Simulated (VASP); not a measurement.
Write the native input for VASP 6.6.1 that does the following.

* Task: relaxation of cell and atoms
* Functional: PBE
* Potentials or basis: VASP PAW PBE potentials, release 64 (Al, Co, C, N)
* Cutoff: 600 eV
* k mesh: 4 × 4 × 4
* Occupations: gaussian, width 0.02 eV
* Spin: no spin polarisation
* Dipole correction: no
* Further INCAR settings: ALGO = Normal; EDIFF = 1e-06; IBRION = 2; EDIFFG = -0.01; NSW = 100; ISIF = 3

The structure of AlCoC6N6 lies in POSCAR:

```
AlCoC6N6
1.0
    0.0000000000      5.1206609563      5.1206609563
    5.1206609563      0.0000000000      5.1206609563
    5.1206609563      5.1206609563      0.0000000000
Al Co C N
1 1 6 6
Direct
    0.0000000000      0.0000000000      0.0000000000
    0.5000000000      0.5000000000      0.5000000000
    0.7962560583      0.2037439417      0.2037439417
    0.2037439417      0.7962560583      0.2037439417
    0.2037439417      0.2037439417      0.7962560583
    0.2037439417      0.7962560583      0.7962560583
    0.7962560583      0.2037439417      0.7962560583
    0.7962560583      0.7962560583      0.2037439417
    0.6828128229      0.3171871771      0.3171871771
    0.3171871771      0.6828128229      0.3171871771
    0.3171871771      0.3171871771      0.6828128229
    0.3171871771      0.6828128229      0.6828128229
    0.6828128229      0.3171871771      0.6828128229
    0.6828128229      0.6828128229      0.3171871771
```

These files were run (other wordings do the same):

INCAR

```
PREC     = Accurate       # precision mode
ENCUT    = 600            # plane-wave cutoff, eV
EDIFF    = 1E-6           # SCF threshold, eV
ISMEAR   = 0              # smearing method
SIGMA    = 0.02           # smearing width, eV
LREAL    = F              # projectors in reciprocal space
LASPH    = T              # aspherical terms in the spheres
NELM     = 80             # most SCF steps
ALGO     = Normal         # electronic algorithm
ISIF     = 3              # what is computed and relaxed
LWAVE    = F              # write WAVECAR
LCHARG   = F              # write CHGCAR
GGA      = PE             # functional
IBRION   = 2              # ionic algorithm
NSW      = 100            # ionic steps
EDIFFG   = -0.01          # ionic threshold
```

KPOINTS

```
Automatic mesh
0
Gamma
  4 4 4
```

Potentials or basis: VASP PAW PBE potentials, release 64 (Al, Co, C, N).

The run is started by

```console
$ cat potpaw_PBE.64/Al/POTCAR potpaw_PBE.64/Co/POTCAR potpaw_PBE.64/C/POTCAR potpaw_PBE.64/N/POTCAR > POTCAR
$ mpirun -np 1 vasp_std > vasp.out
```

Results of the run:

```json
{
  "Relaxed volume": "19.19 Å³/atom",
  "Relaxed cell": "a = 7.243 Å, b = 7.243 Å, c = 7.243 Å, α = 60.00°, β = 60.00°, γ = 60.00°",
  "Space group after relaxing (to 0.1 Å)": "Fm-3m (No. 225)",
  "Energy gained by relaxing": "0.3 meV/atom",
  "Ionic steps": "4",
  "Pressure after relaxing": "0.0 GPa",
  "Largest force after relaxing": "0.006 eV/Å",
  "Band gap on the k mesh": "2.69 eV"
}
```

Wall time 5.2 min on 1 thread of AMD EPYC 9R45 96-Core Processor (Zen 5), on a shared host, peak memory 0.58 GiB.
